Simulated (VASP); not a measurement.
A run of VASP 6.6.1 is set up as follows.

File INCAR:

```
SYSTEM = CoSi
ALGO = Normal ; EDIFF = 1E-6
ENCUT = 520 ; GGA = PE
ISIF = 2 ; ISMEAR = 0
LASPH = .True. ; LCHARG = .True.
LELF = .True. ; LREAL = .False.
LVHAR = .True. ; LWAVE = .False.
NBANDS = 36 ; NELM = 80
PREC = Accurate ; SIGMA = 0.05
```

Contents of KPOINTS:

```
k-points
0
Gamma
  8 8 8
  0 0 0
```

File POSCAR:

```
CoSi
1.0
    4.4380000000      0.0000000000      0.0000000000
    0.0000000000      4.4380000000      0.0000000000
    0.0000000000      0.0000000000      4.4380000000
Co Si
4 4
Direct
    0.1450289809      0.1450289809      0.1450289809
    0.3549710191      0.8549710191      0.6450289809
    0.6450289809      0.3549710191      0.8549710191
    0.8549710191      0.6450289809      0.3549710191
    0.8431659221      0.8431659221      0.8431659221
    0.6568340779      0.1568340779      0.3431659221
    0.3431659221      0.6568340779      0.1568340779
    0.1568340779      0.3431659221      0.6568340779
```

Potentials or basis: VASP PAW PBE potentials, release 64 (Co, Si).

Run with:

```console
$ cat potpaw_PBE.64/Co/POTCAR potpaw_PBE.64/Si/POTCAR > POTCAR
$ mpirun -np 1 vasp_std > vasp.out
```

(1) Estimate the largest force.

(2) Predict the pressure.

(3) Estimate the band gap on the k mesh.

## Answers

(1) 0.009 eV/Å.

(2) -1.2 GPa.

(3) zero (bands 26 and 27 overlap by 0.21 eV).

Caveat: the run has no spin polarisation.

Timing: the PBE single point behind this (8 atoms in its input) needed 3.9 min of wall time on one MPI rank of Intel Xeon 8259CL. The host was shared, so the time is rough.
